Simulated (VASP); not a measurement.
# Li2Pd (P6/mmm) in VASP: single point with LDA

Aim: the single point of Li2Pd with LDA.

Everything below comes from runs of VASP 6.6.1. Logs are shortened: lines on timing, memory, paths and dates and some standing lists are left out, and cuts for length are marked.

## Step 1: The cell of the first run

The structure is hexagonal, space group P6/mmm (No. 191). The conventional cell has a = 4.310 Å, b = 4.310 Å, c = 2.785 Å, α = 90.00°, β = 90.00°, γ = 120.00°. Within 3.3 Å of Li (site symmetry -6m2) lie 5 Li at 2.49 to 2.79 Å and 6 Pd at 2.85 Å. Within 3.7 Å of Pd (site symmetry 6/mmm) lie 2 Pd at 2.79 Å and 12 Li at 2.85 Å.

## Step 2: Single point, LDA (14.93 Å³/atom)

Input file INCAR:

```
SYSTEM = Li2Pd
ALGO = Normal
EDIFF = 1E-6
ENCUT = 520
ISIF = 2
ISMEAR = -1
LASPH = .TRUE.
LCHARG = .FALSE.
LREAL = .FALSE.
LWAVE = .FALSE.
NBANDS = 15
NELM = 100
PREC = Accurate
SIGMA = 0.08
```

Input file KPOINTS:

```
k-points
0
G
  11 11 15
  0 0 0
```

Input file POSCAR:

```
Li2Pd
1.0
    4.3095977046      0.0000000000      0.0000000000
   -2.1547988523      3.7322210923      0.0000000000
    0.0000000000      0.0000000000      2.7854802696
Li Pd
2 1
Direct
    0.3333333333      0.6666666667      0.5000000000
    0.6666666667      0.3333333333      0.5000000000
    0.0000000000      0.0000000000      0.0000000000
```

Potentials or basis: VASP PAW LDA potentials, release 64 (Li_sv, Pd).

Run with:

```console
cat potpaw_LDA.64/Li_sv/POTCAR potpaw_LDA.64/Pd/POTCAR > POTCAR
mpirun -np 1 vasp_std > vasp.out
```

OUTCAR:

```text
SYSTEM = Li2Pd
   EDIFF = 1E-6
   ENCUT = 520
   ISIF = 2
   ISMEAR = -1
   LASPH = .TRUE.
   LREAL = .FALSE.
   NELM = 100
   PREC = Accurate

 ion  position               nearest neighbor table
   1  0.333  0.667  0.500-   2 2.49   2 2.49   2 2.49   3 2.85   3 2.85   3 2.85   3 2.85   3 2.85
                             3 2.85
   2  0.667  0.333  0.500-   1 2.49   1 2.49   1 2.49   3 2.85   3 2.85   3 2.85   3 2.85   3 2.85
                             3 2.85
   3  0.000  0.000  0.000-   1 2.85   2 2.85   1 2.85   2 2.85   2 2.85   2 2.85   1 2.85   1 2.85
                             2 2.85   2 2.85   1 2.85   1 2.85

  LATTYP: Found a hexagonal cell.
 ALAT       =     4.3095977046
 C/A-ratio  =     0.6463434549

  Lattice vectors:

 A1 = (   4.3095977046,   0.0000000000,   0.0000000000)
 A2 = (  -2.1547988523,   3.7322210923,   0.0000000000)
 A3 = (   0.0000000000,   0.0000000000,   2.7854802696)

Analysis of symmetry for initial positions (statically):
=====================================================================
 Subroutine PRICEL returns:
 Original cell was already a primitive cell.

 Routine SETGRP: Setting up the symmetry group for a
 hexagonal supercell.

 Subroutine GETGRP returns: Found 24 space group operations
 (whereof 24 operations were pure point group operations)
 out of a pool of 24 trial point group operations.

The static configuration has the point symmetry D_6h.

Analysis of symmetry for dynamics (positions and initial velocities):
=====================================================================
 Subroutine PRICEL returns:
 Original cell was already a primitive cell.

 Routine SETGRP: Setting up the symmetry group for a
 hexagonal supercell.

 Subroutine GETGRP returns: Found 24 space group operations
 (whereof 24 operations were pure point group operations)
 out of a pool of 24 trial point group operations.

The dynamic configuration has the point symmetry D_6h.

 Subroutine INISYM returns: Found 24 space group operations
 (whereof 24 operations are pure point group operations),
 and found     1 'primitive' translations

----------------------------------------------------------------------------------------

                                     Primitive cell

  volume of cell :      44.8027

  direct lattice vectors                    reciprocal lattice vectors
     4.309597705  0.000000000  0.000000000     0.232040220  0.133968484  0.000000000
    -2.154798852  3.732221092  0.000000000     0.000000000  0.267936967  0.000000000
     0.000000000  0.000000000  2.785480270     0.000000000  0.000000000  0.359004517
[... 99 lines left out ...]
   EMIN   =  10.00;   EMAX   =-10.00  energy-range for DOS
   EFERMI =   0.00;   METHOD = LEGACY
   ISMEAR =    -1;   SIGMA  =   0.08  broadening in eV -4-tet -1-fermi 0-gaus
   EFERMI_NEDOS =   21; number of points for ismear=-14 and -15
   IALGO  =     38    algorithm
   IMIX   =      4    mixing-type and parameters
     AMIX     =   0.40;   BMIX     =  1.00
     AMIX_MAG =   1.60;   BMIX_MAG =  1.00
  volume/ion in A,a.u.               =      14.93       100.78
  Fermi-wavevector in a.u.,A,eV,Ry     =   1.161485  2.194888 18.354890  1.349046
  Thomas-Fermi vector in A             =   2.298056
   LORBIT       =      0    0 simple, 1 ext, 2 COOP (PROOUT), +10 PAW based schemes
   GGA     = CA    functional components
   LHFCALC =     F    Hartree Fock is set to
   AEXX    =    0.0000 exact exchange contribution
   IVDW    =     0    specifies the selected vdW correction
   LEPSILON=     F    determine dielectric tensor
   LRPA    =     F    only Hartree local field effects (RPA)
 non-spin polarized calculation
  energy-cutoff  :      520.00
  volume of cell :       44.80
 maximum number of plane-waves:      1222
   NGX = 17   NGY = 17   NGZ = 11

 number of electron      16.0000003 magnetization

 Free energy of the ion-electron system (eV)
  ---------------------------------------------------
  ext. energy  EPLUGINS =         0.00000000
  ---------------------------------------------------
  free energy    TOTEN  =       -11.55434538 eV

  energy without entropy =      -11.53955438  energy(sigma->0) =      -11.54694988

 E-fermi :   3.9014     XC(G=0):  -9.8381

 val. band max:        3.8420738491   @ k =   0.3636   0.0909   0.4000
 cond. band min:       3.9523789462   @ k =   0.3636   0.2727   0.0667
 fundamental gap:      0.1103050971
 Fermi energy:         3.9013898575

 k-point     1 :       0.0000    0.0000    0.0000
  band No.  band energies     occupation
      1     -41.0546      2.00000
      2     -40.9673      2.00000
      3      -1.0110      2.00000
      4       0.5465      2.00000
      5       1.1940      2.00000
      6       1.1940      2.00000
      7       2.8622      2.00000
      8       2.8622      2.00000
      9       7.9440      0.00000
     10       7.9440      0.00000
     11       9.2060      0.00000
     12       9.2060      0.00000
     13      12.6153      0.00000
     14      13.6289      0.00000
[... 401 lines left out ...]
      2     -40.9769      2.00000
      3      -0.5288      2.00000
      4       0.7205      2.00000
      5       1.2129      2.00000
      6       1.5001      2.00000
      7       2.6917      2.00000
      8       2.7208      2.00000
      9       5.3384      0.00000
     10       6.0798      0.00000
     11      10.6848      0.00000
     12      11.6681      0.00000
     13      13.8286      0.00000
     14      14.5978      0.00000
     15      16.0350      0.00000

 [... further k-points ...]

------------------------ aborting loop because EDIFF is reached ----------------------------------------

  FORCE on cell =-STRESS in cart. coord.  units (eV):
  Direction    XX          YY          ZZ          XY          YZ          ZX
  --------------------------------------------------------------------------------------
  -------------------------------------------------------------------------------------
  Total       -1.6161625     -1.6161625     -2.7125432      0.0000000      0.0000000      0.0000000
  in kB      -57.7951540    -57.7951540    -97.0025302      0.0000000      0.0000000      0.0000000
  external PRESSURE =     -70.8642794 kB  Pullay stress =       0.0000000 kB

 VOLUME and BASIS-vectors are now :
 -----------------------------------------------------------------------------
  energy-cutoff  :      520.00
  volume of cell :       44.80
      direct lattice vectors                 reciprocal lattice vectors
     4.309597705  0.000000000  0.000000000     0.232040220  0.133968484  0.000000000
    -2.154798852  3.732221092  0.000000000     0.000000000  0.267936967  0.000000000
     0.000000000  0.000000000  2.785480270     0.000000000  0.000000000  0.359004517

 POSITION                                       TOTAL-FORCE (eV/Angst)
 -----------------------------------------------------------------------------------
     -0.00000      2.48815      1.39274         0.000000      0.000000      0.000000
      2.15480      1.24407      1.39274        -0.000000      0.000000      0.000000
      0.00000      0.00000      0.00000        -0.000000      0.000000      0.000000
 -----------------------------------------------------------------------------------
    total drift:                                0.000000     -0.000000      0.000000

  FREE ENERGIE OF THE ION-ELECTRON SYSTEM (eV)
  ---------------------------------------------------
  free  energy   TOTEN  =       -11.5543453807 eV

  energy  without entropy=      -11.5395543835  energy(sigma->0) =      -11.54694988
```

OSZICAR:

```text
N       E                     dE             d eps       ncg     rms          rms(c)
DAV:   1     0.765676142882E+02    0.76568E+02   -0.69146E+03  3840   0.107E+03
DAV:   2    -0.410898083187E+01   -0.80677E+02   -0.72791E+02  4575   0.239E+02
DAV:   3    -0.117491257092E+02   -0.76401E+01   -0.74702E+01  7318   0.472E+01
DAV:   4    -0.118625605754E+02   -0.11343E+00   -0.11333E+00  4379   0.845E+00
DAV:   5    -0.118645515036E+02   -0.19909E-02   -0.19907E-02  5634   0.878E-01    0.467E+00
DAV:   6    -0.117020275378E+02    0.16252E+00   -0.15555E+00  4218   0.117E+01    0.206E+00
DAV:   7    -0.115659990568E+02    0.13603E+00   -0.27025E-01  4190   0.504E+00    0.695E-01
DAV:   8    -0.115554840820E+02    0.10515E-01   -0.15223E-02  5653   0.746E-01    0.289E-01
DAV:   9    -0.115543240868E+02    0.11600E-02   -0.51914E-03  4843   0.632E-01    0.734E-02
DAV:  10    -0.115543481546E+02   -0.24068E-04   -0.12157E-04  4967   0.980E-02    0.160E-02
DAV:  11    -0.115543454725E+02    0.26821E-05   -0.15410E-05  5059   0.372E-02    0.339E-03
DAV:  12    -0.115543453807E+02    0.91798E-07   -0.48055E-07  3349   0.637E-03
   1 F= -.11554345E+02 E0= -.11546950E+02  d E =-.147910E-01
```

It took 51 s on 1 thread of Oxide Virtual Turin-like, shared host; peak memory 0.17 GiB.

Results:

- Free energy: -11.5543 eV
- Band gap on the k mesh: zero (bands 8 and 9 overlap by 2.26 eV)

Caveat: the cutoff is under 1.25 times the usual one of these potentials, so pressure, stress and relaxed cells hold a basis-set (Pulay) error.

The gap in the log of VASP goes by the Fermi energy; the results here count the filled bands.